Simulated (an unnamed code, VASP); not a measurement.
Hf: VASP beside the unnamed code

```
Hf
1.0
     4.96233    0.00000    0.00000
    -2.48116    4.29750    0.00000
     0.00000    0.00000    3.08623
Hf
3
Cartesian
  0.0000 0.0000 0.0000
  0.0000 2.8650 1.5431
  2.4812 1.4325 1.5431
```

Alike in both runs: functional PBEsol; k mesh 6 × 6 × 9; occupations fermi-dirac, width 0.05 eV; non-collinear spin, spin-orbit coupling.

|  | VASP | unnamed code |
| --- | --- | --- |
| version | VASP 6.6.1 | unnamed code |
| potentials or method | VASP PAW PBE potentials, release 64 (Hf_pv) | unnamed-code PAW |
| plane-wave cutoff (eV) | 520 | 420 |
| valence electrons in the cell | 30 | 78 |
| task | single point | band structure |

|  | VASP | unnamed code | unnamed code less VASP |
| --- | --- | --- | --- |
| pressure (GPa) | -3.4 | -2.9 | +0.44 |
| traceless stress, the component that is largest in VASP (GPa) | 0.53 | 0.18 | -0.341 |

VASP's potentials were made for PBE, not for PBEsol. VASP's potentials hold 30 valence electrons a cell and the unnamed code's 78, so a difference there can come from the potentials and not from the codes.

Cost of the runs:

|  | VASP | unnamed code |
| --- | --- | --- |
| wall time | not given | 128 s |
| run on | 1 core | 2 threads |
| processor | Intel Xeon Platinum 8259CL (Skylake/Cascade Lake) | Arm Neoverse V2 |
| launch command | `mpirun -np 1 vasp_ncl > vasp.out` | `dft run input.yaml --threads 2 --pin off --max-ram 5632MiB --backend cpu --events-out ev --progress --plain --runs-dir out` |

Each time is that of a single run on a shared host, so it is rough. A run may also have computed things that aren't shown. The unnamed code was a development build.
